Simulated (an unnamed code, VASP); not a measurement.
Two plane-wave programs on ZnO

```
Zn O
1.0
     3.23007    0.00000    0.00000
    -1.61503    2.79732    0.00000
     0.00000    0.00000    5.21411
Zn O
2 2
Cartesian
  0.0000 1.8649 2.6072
  1.6150 0.9324 0.0002
  1.6150 0.9324 1.9760
  0.0000 1.8649 4.5831
```

Alike in both runs: functional PBEsol; k mesh 10 × 10 × 6; occupations fermi-dirac, width 0.05 eV; no spin polarisation.

The unnamed code relaxed the structure, and its values are those at the end. VASP's run is a single point on that final structure, the one shown.

|  | VASP | unnamed code |
| --- | --- | --- |
| version | VASP 6.6.1 | unnamed code |
| potentials or method | VASP PAW PBE potentials, release 64 (Zn, O_h) | PAW with the unnamed code's default frozen-core files, scalar-relativistic |
| plane-wave cutoff (eV) | 1340 | 420 |
| valence electrons in the cell | 36 | 36 |

The unnamed code gave:

```
pressure (GPa) : 0.0
```

Which values does VASP return?

Pressure (GPa): 0.8.

VASP's potentials were made for PBE, not for PBEsol.

Run times:

|  | unnamed code | VASP |
| --- | --- | --- |
| wall time | 8.8 s | not given |
| run on | 2 threads | 1 core |
| processor | Intel Xeon 6975P-C (Granite Rapids) | Intel Xeon Platinum 8259CL (Skylake/Cascade Lake) |
| launch command | `dft run input.yaml --threads 2 --pin off --max-ram 6144MiB --backend cpu --events-out ev --progress --plain --runs-dir out` | `mpirun -np 1 vasp_std > vasp.out` |

Each time is that of a single run on a shared host, so it is rough. The unnamed code's time covers its whole relaxation, of 7 steps. The unnamed code was a development build. These times show the scale of the cost.
